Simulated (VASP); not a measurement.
A run of VASP 6.6.1 is set up as follows.

File INCAR:

```
PREC = Accurate ; ENCUT = 520
EDIFF = 1E-7 ; ISMEAR = -1
SIGMA = 0.1 ; LREAL = False
LASPH = True ; NELM = 80
ALGO = Normal ; ISIF = 2
LWAVE = False ; LCHARG = False
GGA = RP ; NBANDS = 12
```

The input KPOINTS:

```
Automatic mesh
0
Gamma
  12 12 12
```

Contents of POSCAR:

```
La
1.0
   -2.0632324361      2.0632324361      2.0632324361
    2.0632324361     -2.0632324361      2.0632324361
    2.0632324361      2.0632324361     -2.0632324361
La
1
Direct
    0.0000000000      0.0000000000      0.0000000000
```

Potentials or basis: VASP PAW PBE potentials, release 64 (La).

Launch:

```bash
$ cat potpaw_PBE.64/La/POTCAR > POTCAR
$ mpirun -np 1 vasp_std > vasp.out
```

Question: Estimate the band gap on the k mesh.

Answer: Zero (an odd number of electrons rules out a gap without spin polarisation).

Question: Estimate the pressure.

Answer: 3.7 GPa.

Caveat: the cell stands under pressure; the PAW data sets were made with another functional, which shifts forces and pressure a little; spin-orbit coupling is left out, which moves the levels of the heavy elements.

The RPBE single point behind this needed 91 s (wall time) on one MPI rank of Intel Xeon Platinum 8259CL (Skylake/Cascade Lake). The host was shared, so the time is rough.
